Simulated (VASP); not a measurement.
**Si (a cell with a defect): single point with PBEsol**

Si (a cell with a defect):

```
CELL_PARAMETERS angstrom
10.86558 0.00000 0.00000
0.00000 10.86558 0.00000
0.00000 0.00000 10.86558
ATOMIC_POSITIONS crystal
Si 0.99945 0.00037 0.00034
Si 0.99857 0.00106 0.50112
Si 0.99863 0.50134 0.00102
Si 0.99958 0.50019 0.50015
Si 0.49832 0.00113 0.00080
Si 0.49953 0.00014 0.50019
Si 0.49952 0.50017 0.00019
Si 0.12503 0.12477 0.12489
Si 0.12606 0.12513 0.62523
Si 0.12608 0.62509 0.12530
Si 0.12599 0.62398 0.62411
Si 0.62518 0.12652 0.12653
Si 0.62463 0.12448 0.62533
Si 0.62464 0.62520 0.12452
Si 0.62255 0.61937 0.61957
Si 0.24953 0.25021 0.99911
Si 0.25088 0.25164 0.49928
Si 0.25015 0.74949 0.99895
Si 0.25219 0.74738 0.49941
Si 0.74886 0.25068 0.99984
Si 0.74609 0.25360 0.50187
Si 0.74940 0.75021 0.99902
Si 0.74782 0.74864 0.49911
Si 0.37446 0.37514 0.12453
Si 0.37975 0.37750 0.61945
Si 0.37445 0.87379 0.12512
Si 0.37565 0.87365 0.62406
Si 0.87316 0.37450 0.12640
Si 0.87533 0.37511 0.62527
Si 0.87488 0.87484 0.12473
Si 0.87426 0.87373 0.62512
Si 0.24954 0.99912 0.25029
Si 0.25024 0.99897 0.74960
Si 0.25095 0.49915 0.25180
Si 0.25229 0.49935 0.74749
Si 0.74904 0.99995 0.25067
Si 0.74949 0.99910 0.75031
Si 0.74616 0.50187 0.25369
Si 0.74803 0.49906 0.74878
Si 0.37451 0.12466 0.37513
Si 0.37455 0.12556 0.87345
Si 0.37973 0.62019 0.37690
Si 0.37576 0.62411 0.87363
Si 0.87323 0.12674 0.37426
Si 0.87500 0.12497 0.87479
Si 0.87535 0.62549 0.37504
Si 0.87446 0.62544 0.87353
Si 0.99989 0.25089 0.25053
Si 0.00081 0.25027 0.75018
Si 0.00076 0.75037 0.25003
Si 0.00073 0.74971 0.74935
Si 0.49801 0.25388 0.25376
Si 0.50047 0.25203 0.74834
Si 0.50059 0.74893 0.25149
Si 0.50043 0.74715 0.74702
Si 0.12461 0.37570 0.37579
Si 0.12506 0.37559 0.87477
Si 0.12507 0.87467 0.37554
Si 0.12458 0.87522 0.87519
Si 0.61946 0.38055 0.38055
Si 0.62384 0.37574 0.87509
Si 0.62394 0.87511 0.37576
Si 0.62404 0.87466 0.87460
```

| Item | Value |
| --- | --- |
| Program | VASP 6.6.1 |
| Task | single point |
| Functional | PBEsol |
| Potentials or basis | VASP PAW PBE potentials, release 64 (Si) |
| Cutoff | 520 eV |
| k mesh | 1 × 1 × 1 |
| Occupations | fermi-dirac, width 0.05 eV |
| Spin | collinear spin |
| Dipole correction | no |
| Further INCAR settings | LREAL = Auto; ALGO = Normal; EDIFF = 1e-07; NBANDS = 167 |

```json
{
  "Pressure": "0.1 GPa",
  "Largest force": "0.117 eV/Å",
  "Net moment": "0.96 μB per cell",
  "Site moments": "Si -0.00, +0.00, +0.01, +0.06, +0.02 (each value once) μB",
  "Valence electrons inside the program's atomic spheres": "Si 1.69, 1.68, 1.70, 1.63 (each value once)"
}
```

Forces in eV/Å, atoms in the order of the input:
```
Si   0.009 -0.009 -0.016
Si   0.026 -0.023 -0.101
Si   0.023 -0.099 -0.036
Si  -0.018  0.015  0.007
Si   0.107 -0.019 -0.019
Si  -0.014  0.016  0.011
Si  -0.013  0.015  0.009
Si  -0.038  0.019  0.008
Si  -0.032  0.016  0.100
Si  -0.025  0.108  0.018
Si  -0.031  0.019  0.017
Si  -0.043  0.012  0.012
Si  -0.018  0.005 -0.006
Si  -0.014  0.003  0.005
Si  -0.052  0.046  0.047
Si   0.017 -0.024  0.009
Si   0.051 -0.014 -0.069
Si   0.027 -0.028  0.005
Si   0.047 -0.043  0.033
Si   0.042 -0.035  0.004
Si   0.079 -0.073 -0.018
Si   0.024 -0.014  0.012
Si   0.024 -0.053 -0.057
Si  -0.001  0.015  0.010
Si  -0.042  0.051  0.054
Si  -0.104  0.026  0.023
Si  -0.017  0.032  0.011
Si  -0.022  0.040  0.013
Si  -0.012  0.012  0.001
Si  -0.014  0.033  0.012
Si  -0.020  0.026  0.096
Si   0.027  0.005 -0.022
Si   0.027  0.005 -0.028
Si   0.054 -0.063 -0.019
Si   0.048  0.036 -0.050
Si   0.029 -0.005 -0.031
Si   0.026  0.011 -0.015
Si   0.081 -0.016 -0.074
Si   0.019 -0.055 -0.051
Si   0.002  0.001  0.017
Si  -0.099  0.020  0.026
Si  -0.044  0.049  0.053
Si  -0.019  0.015  0.033
Si  -0.013  0.009  0.045
Si  -0.017  0.006  0.033
Si  -0.007 -0.008  0.015
Si  -0.021  0.090  0.030
Si   0.000 -0.040 -0.036
Si  -0.010 -0.024 -0.019
Si  -0.008 -0.022 -0.021
Si   0.002 -0.025 -0.023
Si   0.015 -0.082 -0.082
Si   0.059 -0.018 -0.045
Si   0.058 -0.054 -0.015
Si  -0.029 -0.038 -0.033
Si  -0.036  0.003  0.002
Si  -0.030 -0.025  0.032
Si  -0.032  0.035 -0.021
Si  -0.028  0.018  0.022
Si  -0.031  0.034  0.037
Si   0.002  0.001  0.030
Si   0.003  0.042 -0.008
Si   0.021  0.020  0.021
```

Stress tensor (GPa, compression positive):
```
 0.07  0.21  0.21
 0.21  0.06 -0.23
 0.21 -0.23  0.06
```

Levels at points of the mesh, in eV from the Fermi level:
Spin up:
```tsv
k point	band 125	band 126	band 127	band 128	band 129	band 130
(0.00, 0.00, 0.00)	-0.78	-0.01	-0.01	0.06	0.14	0.14
```
Spin down:
```
           k point  band 123  band 124  band 125  band 126  band 127  band 128
(0.00, 0.00, 0.00)     -0.76     -0.76     -0.76      0.09      0.09      0.11
```

It took 23 min on 1 thread of Intel Xeon 8481C (shared host), peak memory 1.5 GiB.

Caveat: the k points lie up to 0.58 Å⁻¹ apart; the PAW data sets were made with another functional, which shifts forces and pressure a little.
